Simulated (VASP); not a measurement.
# NaCl (Pm-3m) in VASP: further runs

The runs below take NaCl through single point, with PBEsol.

Program: VASP 6.6.1. These are calculated values, not measurements. Logs are shortened: lines on timing, memory, paths and dates and some standing lists are left out, and cuts for length are marked.

### 1 The cell of the first run

The structure is cubic, space group Pm-3m (No. 221). The conventional cell has a = 3.383 Å, b = 3.383 Å, c = 3.383 Å, α = 90.00°, β = 90.00°, γ = 90.00°. Na (site symmetry m-3m) has 8 Cl at 2.93 Å and 6 Na at 3.38 Å within 3.9 Å. Cl (site symmetry m-3m) has 8 Na at 2.93 Å and 6 Cl at 3.38 Å within 3.9 Å.

### 2 Single point, PBEsol (strained)

The input, INCAR:

```
SYSTEM = NaCl
PREC     = Accurate       ! precision mode
ENCUT    = 520            ! plane-wave cutoff, eV
EDIFF    = 1E-6           ! SCF threshold, eV
ISMEAR   = 0              ! smearing method
SIGMA    = 0.02           ! smearing width, eV
LREAL    = .FALSE.        ! projectors in reciprocal space
LASPH    = .TRUE.         ! aspherical terms in the spheres
NELM     = 60             ! most SCF steps
ALGO     = Normal         ! electronic algorithm
ISIF     = 2              ! what is computed and relaxed
LWAVE    = .FALSE.        ! write WAVECAR
LCHARG   = .FALSE.        ! write CHGCAR
GGA      = PS             ! functional
NBANDS   = 14             ! bands
```

The input, KPOINTS:

```
Automatic mesh
0
G
  6 6 6
  0 0 0
```

The input, POSCAR:

```
NaCl
1.0
    3.3829054086      0.0000000000      0.0000000000
    0.0000000000      3.3829054086      0.0000000000
    0.0000000000      0.0000000000      3.3829054086
Na Cl
1 1
Direct
    0.0000000000      0.0000000000      0.0000000000
    0.5000000000      0.5000000000      0.5000000000
```

Potentials or basis: VASP PAW PBE potentials, release 64 (Na_pv, Cl).

Launch:

```console
> cat potpaw_PBE.64/Na_pv/POTCAR potpaw_PBE.64/Cl/POTCAR > POTCAR
> mpirun -np 1 vasp_std > vasp.out
```

OUTCAR:

```text
SYSTEM = NaCl
   PREC = Accurate
   ENCUT = 520
   EDIFF = 1E-6
   ISMEAR = 0
   LREAL = .FALSE.
   LASPH = .TRUE.
   NELM = 60
   ISIF = 2
   GGA = PS

 ion  position               nearest neighbor table
   1  0.000  0.000  0.000-
   2  0.500  0.500  0.500-

  LATTYP: Found a simple cubic cell.
 ALAT       =     3.3829054086

  Lattice vectors:

 A1 = (   3.3829054086,   0.0000000000,   0.0000000000)
 A2 = (   0.0000000000,   3.3829054086,   0.0000000000)
 A3 = (   0.0000000000,   0.0000000000,   3.3829054086)

Analysis of symmetry for initial positions (statically):
=====================================================================
 Subroutine PRICEL returns:
 Original cell was already a primitive cell.

 Routine SETGRP: Setting up the symmetry group for a
 simple cubic supercell.

 Subroutine GETGRP returns: Found 48 space group operations
 (whereof 48 operations were pure point group operations)
 out of a pool of 48 trial point group operations.

The static configuration has the point symmetry O_h .

Analysis of symmetry for dynamics (positions and initial velocities):
=====================================================================
 Subroutine PRICEL returns:
 Original cell was already a primitive cell.

 Routine SETGRP: Setting up the symmetry group for a
 simple cubic supercell.

 Subroutine GETGRP returns: Found 48 space group operations
 (whereof 48 operations were pure point group operations)
 out of a pool of 48 trial point group operations.

The dynamic configuration has the point symmetry O_h .

 Subroutine INISYM returns: Found 48 space group operations
 (whereof 48 operations are pure point group operations),
 and found     1 'primitive' translations

----------------------------------------------------------------------------------------

                                     Primitive cell

  volume of cell :      38.7141

  direct lattice vectors                    reciprocal lattice vectors
     3.382905409  0.000000000  0.000000000     0.295603891  0.000000000  0.000000000
     0.000000000  3.382905409  0.000000000     0.000000000  0.295603891  0.000000000
     0.000000000  0.000000000  3.382905409     0.000000000  0.000000000  0.295603891

  length of vectors
     3.382905409  3.382905409  3.382905409     0.295603891  0.295603891  0.295603891

  position of ions in fractional coordinates (direct lattice)
     0.000000000  0.000000000  0.000000000
     0.500000000  0.500000000  0.500000000

  ion indices of the primitive-cell ions
   primitive index   ion index
                 1           1
                 2           2

----------------------------------------------------------------------------------------

 KPOINTS: Automatic mesh

Automatic generation of k-mesh.
 Grid dimensions read from file:
 generate k-points for:    6    6    6

 Generating k-lattice:

  Cartesian coordinates                     Fractional coordinates (reciprocal lattice)
     0.049267315  0.000000000  0.000000000     0.166666667  0.000000000  0.000000000
     0.000000000  0.049267315  0.000000000     0.000000000  0.166666667  0.000000000
     0.000000000  0.000000000  0.049267315     0.000000000  0.000000000  0.166666667

  Length of vectors
     0.049267315  0.049267315  0.049267315

  Shift w.r.t. Gamma in fractional coordinates (k-lattice)
     0.000000000  0.000000000  0.000000000

 Subroutine IBZKPT returns following result:
 ===========================================

 Found     20 irreducible k-points:

 Following reciprocal coordinates:
            Coordinates               Weight
  0.000000  0.000000  0.000000      1.000000
  0.166667  0.000000  0.000000      6.000000
  0.333333  0.000000  0.000000      6.000000
  0.500000  0.000000  0.000000      3.000000
  0.166667  0.166667  0.000000     12.000000
  0.333333  0.166667  0.000000     24.000000
[... 12 lines left out ...]
  0.500000  0.500000  0.333333      6.000000
  0.500000  0.500000  0.500000      1.000000
   k-points           NKPTS =     20   k-points in BZ     NKDIM =     20   number of bands    NBANDS=     14
   number of dos      NEDOS =    301   number of ions     NIONS =      2
   total plane-waves  NPLWV =  21952
   dimension x,y,z NGX =    28 NGY =   28 NGZ =   28
   dimension x,y,z NGXF=    56 NGYF=   56 NGZF=   56
   ions per type =               1   1
   NGX,Y,Z   is equivalent  to a cutoff of  13.76, 13.76, 13.76 a.u.
   NGXF,Y,Z  is equivalent  to a cutoff of  27.52, 27.52, 27.52 a.u.
 SYSTEM =  NaCl
   PREC   = accura    normal or accurate (medium, high low for compatibility)
   ISTART =      0    job   : 0-new  1-cont  2-samecut
   ICHARG =      2    charge: 1-file 2-atom 10-const
   ISPIN  =      1    spin polarized calculation?
   LNONCOLLINEAR =      F non collinear calculations
   LSORBIT =      F    spin-orbit coupling
   LASPH  =      T    aspherical Exc in radial PAW
   ENCUT  =  520.0 eV  38.22 Ry    6.18 a.u.   6.29  6.29  6.29*2*pi/ulx,y,z
   NELM   =     60;   NELMIN=  2; NELMDL= -5     # of ELM steps
   EDIFF  = 0.1E-05   stopping-criterion for ELM
   LREAL  =      F    real-space projection
[... 7 lines left out ...]
   TEBEG  =    0.0;   TEEND  =   0.0 temperature during run
   PSTRESS=    0.0 pullay stress
   NELECT =      14.0000    total number of electrons
   NUPDOWN=      -1.0000    fix difference up-down
   EMIN   =  10.00;   EMAX   =-10.00  energy-range for DOS
   EFERMI =   0.00;   METHOD = LEGACY
   ISMEAR =     0;   SIGMA  =   0.02  broadening in eV -4-tet -1-fermi 0-gaus
   EFERMI_NEDOS =   21; number of points for ismear=-14 and -15
   IALGO  =     38    algorithm
   IMIX   =      4    mixing-type and parameters
     AMIX     =   0.40;   BMIX     =  1.00
     AMIX_MAG =   1.60;   BMIX_MAG =  1.00
  volume/ion in A,a.u.               =      19.36       130.63
  Fermi-wavevector in a.u.,A,eV,Ry     =   1.166347  2.204076 18.508884  1.360365
  Thomas-Fermi vector in A             =   2.302861
   LORBIT       =      0    0 simple, 1 ext, 2 COOP (PROOUT), +10 PAW based schemes
   GGA     = PS    functional components
   LHFCALC =     F    Hartree Fock is set to
   AEXX    =    0.0000 exact exchange contribution
   IVDW    =     0    specifies the selected vdW correction
   LEPSILON=     F    determine dielectric tensor
   LRPA    =     F    only Hartree local field effects (RPA)
 non-spin polarized calculation
 Gauss-broadening in eV      SIGMA  =   0.02
  energy-cutoff  :      520.00
  volume of cell :       38.71
 maximum number of plane-waves:      1064
 NGX is ok and might be reduce to    28
   NGX = 13   NGY = 13   NGZ = 13

 number of electron      14.0000009 magnetization

 Free energy of the ion-electron system (eV)
  ---------------------------------------------------
  ext. energy  EPLUGINS =         0.00000000
  ---------------------------------------------------
  free energy    TOTEN  =        -6.71704831 eV

  energy without entropy =       -6.71704831  energy(sigma->0) =       -6.71704831

 E-fermi :   1.3294     XC(G=0):  -9.0541

 val. band max:        1.1433031193   @ k =   0.5000   0.5000   0.0000
 cond. band min:       5.3359551882   @ k =   0.0000   0.0000   0.0000
 fundamental gap:      4.1926520689
 Fermi energy:         1.3294155386

 k-point     1 :       0.0000    0.0000    0.0000
  band No.  band energies     occupation
      1     -20.6666      2.00000
      2     -20.6666      2.00000
      3     -20.6666      2.00000
      4     -12.6250      2.00000
      5       0.5503      2.00000
      6       0.5503      2.00000
      7       0.5503      2.00000
      8       5.3360      0.00000
      9       9.4127      0.00000
     10       9.4127      0.00000
     11      17.4202      0.00000
     12      17.4202      0.00000
     13      17.4202      0.00000
     14      17.7121      0.00000

 k-point     2 :       0.1667    0.0000    0.0000
  band No.  band energies     occupation
      1     -20.6828      2.00000
      2     -20.6652      2.00000
      3     -20.6652      2.00000
      4     -12.5126      2.00000
      5      -0.3987      2.00000
      6       0.6162      2.00000
      7       0.6162      2.00000
      8       6.1140      0.00000
      9       9.7361      0.00000
     10      10.1567      0.00000
     11      15.3995      0.00000
     12      15.3995      0.00000
     13      16.9732      0.00000
     14      17.6411      0.00000

 k-point     3 :       0.3333    0.0000    0.0000
  band No.  band energies     occupation
      1     -20.7150      2.00000
      2     -20.6623      2.00000
      3     -20.6623      2.00000
      4     -12.2712      2.00000
      5      -1.7832      2.00000
      6       0.7543      2.00000
      7       0.7543      2.00000
      8       7.3833      0.00000
      9      10.6411      0.00000
     10      10.8082      0.00000
     11      13.7510      0.00000
     12      13.7510      0.00000
     13      15.7028      0.00000
     14      17.5663      0.00000
[... 256 lines left out ...]
 k-point    19 :       0.5000    0.5000    0.3333
  band No.  band energies     occupation
      1     -20.7081      2.00000
      2     -20.7081      2.00000
      3     -20.6934      2.00000
      4     -11.5320      2.00000
      5      -1.2120      2.00000
      6      -1.2120      2.00000
      7      -0.6071      2.00000
      8       7.5761      0.00000
      9       8.7738      0.00000
     10       8.7738      0.00000
     11      14.7206      0.00000
     12      15.5110      0.00000
     13      17.4194      0.00000
     14      17.4194      0.00000

 k-point    20 :       0.5000    0.5000    0.5000
  band No.  band energies     occupation
      1     -20.7059      2.00000
      2     -20.7059      2.00000
      3     -20.7059      2.00000
      4     -11.4356      2.00000
      5      -1.0820      2.00000
      6      -1.0820      2.00000
      7      -1.0820      2.00000
      8       8.0824      0.00000
      9       8.0824      0.00000
     10       8.0824      0.00000
     11      13.6206      0.00000
     12      17.8980      0.00000
     13      17.8980      0.00000
     14      17.8980      0.00000

------------------------ aborting loop because EDIFF is reached ----------------------------------------

  FORCE on cell =-STRESS in cart. coord.  units (eV):
  Direction    XX          YY          ZZ          XY          YZ          ZX
  --------------------------------------------------------------------------------------
  -------------------------------------------------------------------------------------
  Total        0.4507765      0.4507765      0.4507765     -0.0000000      0.0000000     -0.0000000
  in kB       18.6553023     18.6553023     18.6553023     -0.0000000      0.0000000     -0.0000000
  external PRESSURE =      18.6553023 kB  Pullay stress =       0.0000000 kB

 VOLUME and BASIS-vectors are now :
 -----------------------------------------------------------------------------
  energy-cutoff  :      520.00
  volume of cell :       38.71
      direct lattice vectors                 reciprocal lattice vectors
     3.382905409  0.000000000  0.000000000     0.295603891  0.000000000  0.000000000
     0.000000000  3.382905409  0.000000000     0.000000000  0.295603891  0.000000000
     0.000000000  0.000000000  3.382905409     0.000000000  0.000000000  0.295603891

 POSITION                                       TOTAL-FORCE (eV/Angst)
 -----------------------------------------------------------------------------------
      0.00000      0.00000      0.00000         0.000000      0.000000      0.000000
      1.69145      1.69145      1.69145         0.000000      0.000000      0.000000
 -----------------------------------------------------------------------------------
    total drift:                               -0.000000      0.000000      0.000000

  FREE ENERGIE OF THE ION-ELECTRON SYSTEM (eV)
  ---------------------------------------------------
  free  energy   TOTEN  =        -6.7170483119 eV

  energy  without entropy=       -6.7170483119  energy(sigma->0) =       -6.71704831
```

Wall time 6.8 s (1 thread of Intel Xeon Platinum 8488C (Sapphire Rapids), shared host); peak memory 0.15 GiB.

What came out:

```yaml
Free_energy: -6.7170 eV
Pressure: 1.9 GPa
Band_gap_on_the_k_mesh: 4.19 eV, indirect (least direct gap 4.79 eV)
```

Caveat: the cell differs from its parent crystal (strained); the PAW data sets were made with another functional, which shifts forces and pressure a little. A k mesh can miss the band edges.

(Part 1 of 2 ends here.)
